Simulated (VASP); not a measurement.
# SrO in VASP: notebook

Runs on SrO. Level: HSE06. Tasks: single point.

Everything below comes from runs of VASP 6.6.1. Logs are shortened: lines on timing, memory, paths and dates and some standing lists are left out, and cuts for length are marked.

## (1) The cell of the first run

The structure is cubic, space group Fm-3m (No. 225). Conventional cell: a = 5.160 Å, b = 5.160 Å, c = 5.160 Å, α = 90.00°, β = 90.00°, γ = 90.00°. Sr (site symmetry m-3m) has 6 O at 2.58 Å within 3.4 Å. Within 3.4 Å of O (site symmetry m-3m) lie 6 Sr at 2.58 Å.

## (2) Single point, HSE06

POSCAR

```
SrO
1.0
    0.0000000000      2.5798923259      2.5798923259
    2.5798923259      0.0000000000      2.5798923259
    2.5798923259      2.5798923259      0.0000000000
Sr O
1 1
Direct
    0.0000000000      0.0000000000      0.0000000000
    0.5000000000      0.5000000000      0.5000000000
```

INCAR.step1

```
  PREC = Accurate
  ENCUT = 520
  EDIFF = 1E-5
  ISMEAR = 0
  SIGMA = 0.01
  LREAL = F
  LASPH = T
  NELM = 80
  ALGO = Normal
  ISIF = 2
  LWAVE = T
  LCHARG = F
  GGA = PE
  NBANDS = 15
```

INCAR.step2

```
  PREC = Accurate
  ENCUT = 520
  EDIFF = 1E-6
  ISMEAR = 0
  SIGMA = 0.01
  LREAL = F
  LASPH = T
  NELM = 80
  ALGO = Normal
  ISIF = 2
  LWAVE = F
  LCHARG = F
  GGA = PE
  LHFCALC = T
  HFSCREEN = 0.2079
  PRECFOCK = Normal
  ISTART = 1
  NBANDS = 15
```

KPOINTS

```
Automatic mesh
0
Gamma
  6 6 6
```

Potentials or basis: VASP PAW PBE potentials, release 64 (Sr_sv, O).

On the command line:

```
$ cat potpaw_PBE.64/Sr_sv/POTCAR potpaw_PBE.64/O/POTCAR > POTCAR
$ cp INCAR.step1 INCAR
$ mpirun -np 1 vasp_std > vasp.out
$ cp INCAR.step2 INCAR
$ mpirun -np 1 vasp_std > vasp.out
```

OUTCAR:

```text
PREC = Accurate
   ENCUT = 520
   EDIFF = 1E-6
   ISMEAR = 0
   LREAL = F
   LASPH = T
   NELM = 80
   ISIF = 2
   GGA = PE
   LHFCALC = T
   HFSCREEN = 0.2079
   PRECFOCK = Normal
   ISTART = 1

 ion  position               nearest neighbor table
   1  0.000  0.000  0.000-   2 2.58   2 2.58   2 2.58   2 2.58   2 2.58   2 2.58
   2  0.500  0.500  0.500-   1 2.58   1 2.58   1 2.58   1 2.58   1 2.58   1 2.58

  LATTYP: Found a face centered cubic cell.
 ALAT       =     5.1597846518

  Lattice vectors:

 A1 = (   0.0000000000,   2.5798923259,   2.5798923259)
 A2 = (   2.5798923259,   0.0000000000,   2.5798923259)
 A3 = (   2.5798923259,   2.5798923259,   0.0000000000)

Analysis of symmetry for initial positions (statically):
=====================================================================
 Subroutine PRICEL returns:
 Original cell was already a primitive cell.

 Routine SETGRP: Setting up the symmetry group for a
 face centered cubic supercell.

 Subroutine GETGRP returns: Found 48 space group operations
 (whereof 48 operations were pure point group operations)
 out of a pool of 48 trial point group operations.

The static configuration has the point symmetry O_h .

Analysis of symmetry for dynamics (positions and initial velocities):
=====================================================================
 Subroutine PRICEL returns:
 Original cell was already a primitive cell.

 Routine SETGRP: Setting up the symmetry group for a
 face centered cubic supercell.

 Subroutine GETGRP returns: Found 48 space group operations
 (whereof 48 operations were pure point group operations)
 out of a pool of 48 trial point group operations.

The dynamic configuration has the point symmetry O_h .

 Subroutine INISYM returns: Found 48 space group operations
 (whereof 48 operations are pure point group operations),
 and found     1 'primitive' translations

----------------------------------------------------------------------------------------

                                     Primitive cell

  volume of cell :      34.3427

  direct lattice vectors                    reciprocal lattice vectors
     0.000000000  2.579892326  2.579892326    -0.193806538  0.193806538  0.193806538
     2.579892326  0.000000000  2.579892326     0.193806538 -0.193806538  0.193806538
     2.579892326  2.579892326  0.000000000     0.193806538  0.193806538 -0.193806538

  length of vectors
     3.648518717  3.648518717  3.648518717     0.335682771  0.335682771  0.335682771

  position of ions in fractional coordinates (direct lattice)
     0.000000000  0.000000000  0.000000000
     0.500000000  0.500000000  0.500000000

  ion indices of the primitive-cell ions
   primitive index   ion index
                 1           1
                 2           2

----------------------------------------------------------------------------------------

 KPOINTS: Automatic mesh

Automatic generation of k-mesh.
 Grid dimensions read from file:
 generate k-points for:    6    6    6

 Generating k-lattice:

  Cartesian coordinates                     Fractional coordinates (reciprocal lattice)
    -0.032301090  0.032301090  0.032301090     0.166666667  0.000000000  0.000000000
     0.032301090 -0.032301090  0.032301090     0.000000000  0.166666667  0.000000000
     0.032301090  0.032301090 -0.032301090     0.000000000  0.000000000  0.166666667

  Length of vectors
     0.055947128  0.055947128  0.055947128

  Shift w.r.t. Gamma in fractional coordinates (k-lattice)
     0.000000000  0.000000000  0.000000000

 Subroutine IBZKPT returns following result:
 ===========================================

 Found     16 irreducible k-points:

 Following reciprocal coordinates:
            Coordinates               Weight
  0.000000  0.000000  0.000000      1.000000
  0.166667  0.000000  0.000000      8.000000
  0.333333  0.000000  0.000000      8.000000
  0.500000  0.000000  0.000000      4.000000
  0.166667  0.166667  0.000000      6.000000
  0.333333  0.166667  0.000000     24.000000
[... 8 lines left out ...]
 -0.333333  0.333333  0.166667     24.000000
 -0.333333  0.500000  0.166667     12.000000
   k-points           NKPTS =     16   k-points in BZ     NKDIM =    216   number of bands    NBANDS=     15
   number of dos      NEDOS =    301   number of ions     NIONS =      2
   total plane-waves  NPLWV =  21952
   dimension x,y,z NGX =    28 NGY =   28 NGZ =   28
   dimension x,y,z NGXF=    56 NGYF=   56 NGZF=   56
   ions per type =               1   1
   NGX,Y,Z   is equivalent  to a cutoff of  12.76, 12.76, 12.76 a.u.
   NGXF,Y,Z  is equivalent  to a cutoff of  25.52, 25.52, 25.52 a.u.
 SYSTEM =  unknown system
   PREC   = accura    normal or accurate (medium, high low for compatibility)
   ISTART =      1    job   : 0-new  1-cont  2-samecut
   ICHARG =      0    charge: 1-file 2-atom 10-const
   ISPIN  =      1    spin polarized calculation?
   LNONCOLLINEAR =      F non collinear calculations
   LSORBIT =      F    spin-orbit coupling
   LASPH  =      T    aspherical Exc in radial PAW
   ENCUT  =  520.0 eV  38.22 Ry    6.18 a.u.   6.78  6.78  6.78*2*pi/ulx,y,z
   NELM   =     80;   NELMIN=  2; NELMDL=  0     # of ELM steps
   EDIFF  = 0.1E-05   stopping-criterion for ELM
   LREAL  =      F    real-space projection
   EDIFFG = 0.1E-04   stopping-criterion for IOM
   NSW    =      0    number of steps for IOM
   IBRION =     -1    ionic relax: 0-MD 1-quasi-New 2-CG
   NFREE  =      0    steps in history (QN), initial steepest desc. (CG)
   ISIF   =      2    stress and relaxation
   ISYM   =      3    0-nonsym 1-usesym 2-fastsym
   POTIM  = 0.5000    time-step for ionic-motion
   TEBEG  =    0.0;   TEEND  =   0.0 temperature during run
   PSTRESS=    0.0 pullay stress
   NELECT =      16.0000    total number of electrons
   NUPDOWN=      -1.0000    fix difference up-down
   EMIN   =  10.00;   EMAX   =-10.00  energy-range for DOS
   EFERMI =   0.00;   METHOD = LEGACY
   ISMEAR =     0;   SIGMA  =   0.01  broadening in eV -4-tet -1-fermi 0-gaus
   EFERMI_NEDOS =   21; number of points for ismear=-14 and -15
   IALGO  =     38    algorithm
   IMIX   =      1    mixing-type and parameters
     AMIX     =   0.40;   BMIX     =  1.00
     AMIX_MAG =   1.60;   BMIX_MAG =  1.00
  volume/ion in A,a.u.               =      17.17       115.88
  Fermi-wavevector in a.u.,A,eV,Ry     =   1.269122  2.398292 21.914492  1.610670
  Thomas-Fermi vector in A             =   2.402180
   LORBIT       =      0    0 simple, 1 ext, 2 COOP (PROOUT), +10 PAW based schemes
   GGA     = PE    functional components
   LHFCALC =     T    Hartree Fock is set to
   PRECFOCK=normal    Normal, Fast or Accurate (Low or Medium for compatibility)
   ENCUT4O =  -1.0   cutoff for four orbital integrals eV
   NKREDX  =     1    reduce k-point grid by
   NKREDY  =     1    reduce k-point grid by
   NKREDZ  =     1    reduce k-point grid by
   AEXX    =    0.2500 exact exchange contribution
   HFSCREEN=    0.2079 screening length (either q_TF or 0.3 A-1)
   HFSCREENC=   0.2079 screening length for correlation (either q_TF or 0.3 A-1)
   ENCUTFOCK=  -1.0 apply spherical cutoff to Coloumb kernel
   IVDW    =     0    specifies the selected vdW correction
   LEPSILON=     F    determine dielectric tensor
   LRPA    =     F    only Hartree local field effects (RPA)
 non-spin polarized calculation
 Gauss-broadening in eV      SIGMA  =   0.01
  energy-cutoff  :      520.00
  volume of cell :       34.34
 maximum number of plane-waves:       941
  NGX = 24; NGY = 24; NGZ = 24

 number of electron      15.9999998 magnetization

 Free energy of the ion-electron system (eV)
  ---------------------------------------------------
  ext. energy  EPLUGINS =         0.00000000
  ---------------------------------------------------
  free energy    TOTEN  =       -14.18358264 eV

  energy without entropy =      -14.18358264  energy(sigma->0) =      -14.18358264

 E-fermi :   0.7195     XC(G=0):  -8.2263

 val. band max:        0.5513134332   @ k =   0.0000   0.0000   0.0000
 cond. band min:       5.2950838098   @ k =   0.5000   0.5000   0.0000
 fundamental gap:      4.7437703766
 Fermi energy:         0.7195222876

 k-point     1 :       0.0000    0.0000    0.0000
  band No.  band energies     occupation
      1     -33.8159      2.00000
      2     -15.9983      2.00000
      3     -14.1761      2.00000
      4     -14.1761      2.00000
      5     -14.1761      2.00000
      6       0.5513      2.00000
      7       0.5513      2.00000
      8       0.5513      2.00000
      9       5.9392      0.00000
     10       8.3967      0.00000
     11       8.3967      0.00000
     12       8.3967      0.00000
     13      10.6240      0.00000
     14      10.6240      0.00000
     15      14.7799      0.00000

 k-point     2 :       0.1667    0.0000    0.0000
  band No.  band energies     occupation
      1     -33.7809      2.00000
      2     -16.4240      2.00000
      3     -14.1950      2.00000
      4     -14.1950      2.00000
      5     -13.8280      2.00000
      6      -0.1664      2.00000
      7       0.2174      2.00000
      8       0.2174      2.00000
      9       7.1069      0.00000
     10       8.1637      0.00000
     11       8.9549      0.00000
     12       8.9549      0.00000
     13      11.3586      0.00000
     14      11.3586      0.00000
     15      16.5064      0.00000
[... 221 lines left out ...]
      3     -14.7199      2.00000
      4     -14.5889      2.00000
      5     -13.6587      2.00000
      6      -0.8364      2.00000
      7      -0.1614      2.00000
      8      -0.0961      2.00000
      9       8.3581      0.00000
     10       8.4708      0.00000
     11      11.2659      0.00000
     12      12.4865      0.00000
     13      13.9239      0.00000
     14      15.3115      0.00000
     15      16.0643      0.00000

 k-point    16 :      -0.3333    0.5000    0.1667
  band No.  band energies     occupation
      1     -33.6318      2.00000
      2     -16.4083      2.00000
      3     -15.0157      2.00000
      4     -14.7111      2.00000
      5     -13.9144      2.00000
      6      -0.3800      2.00000
      7       0.0374      2.00000
      8       0.1953      2.00000
      9       6.7158      0.00000
     10       9.7902      0.00000
     11      10.7249      0.00000
     12      13.4290      0.00000
     13      13.5462      0.00000
     14      15.2670      0.00000
     15      15.8641      0.00000

------------------------ aborting loop because EDIFF is reached ----------------------------------------

  FORCE on cell =-STRESS in cart. coord.  units (eV):
  Direction    XX          YY          ZZ          XY          YZ          ZX
  --------------------------------------------------------------------------------------
  -------------------------------------------------------------------------------------
  Total        0.0418311      0.0418311      0.0418311     -0.0000000      0.0000000      0.0000000
  in kB        1.9515298      1.9515298      1.9515298     -0.0000000      0.0000000      0.0000000
  external PRESSURE =       1.9515298 kB  Pullay stress =       0.0000000 kB

 VOLUME and BASIS-vectors are now :
 -----------------------------------------------------------------------------
  energy-cutoff  :      520.00
  volume of cell :       34.34
      direct lattice vectors                 reciprocal lattice vectors
     0.000000000  2.579892326  2.579892326    -0.193806538  0.193806538  0.193806538
     2.579892326  0.000000000  2.579892326     0.193806538 -0.193806538  0.193806538
     2.579892326  2.579892326  0.000000000     0.193806538  0.193806538 -0.193806538

 POSITION                                       TOTAL-FORCE (eV/Angst)
 -----------------------------------------------------------------------------------
      0.00000      0.00000      0.00000         0.000000      0.000000      0.000000
      2.57989      2.57989      2.57989        -0.000000     -0.000000     -0.000000
 -----------------------------------------------------------------------------------
    total drift:                                0.000000      0.000000     -0.000000

  FREE ENERGIE OF THE ION-ELECTRON SYSTEM (eV)
  ---------------------------------------------------
  free  energy   TOTEN  =       -14.1835826448 eV

  energy  without entropy=      -14.1835826448  energy(sigma->0) =      -14.18358264
```

Run time: 26 min. Hardware: 1 thread of AMD EPYC 9R45 (Zen 5), shared host; peak memory 0.25 GiB.

Results:

- Free energy: -14.1836 eV
- Pressure: 0.2 GPa
- Band gap on the k mesh: 4.74 eV (least direct gap 4.85 eV)

Levels at points of the mesh, in eV from the valence-band top:
| k point | band 5 | band 6 | band 7 | band 8 | band 9 | band 10 | band 11 | band 12 |
| --- | --- | --- | --- | --- | --- | --- | --- | --- |
| (0.00, 0.00, 0.00) | -14.73 | 0.00 | 0.00 | 0.00 | 5.39 | 7.85 | 7.85 | 7.85 |
| (0.50, 0.00, 0.00) | -13.74 | -2.24 | -1.18 | -1.18 | 8.20 | 9.90 | 10.65 | 10.65 |
| (0.50, 0.50, 0.00) | -15.10 | -0.50 | -0.11 | -0.11 | 4.74 | 9.48 | 11.97 | 12.06 |

Caveat: the PAW data sets were made with another functional, which shifts forces and pressure a little. A k mesh can miss the band edges.

(Continued in part 2 of 2.)
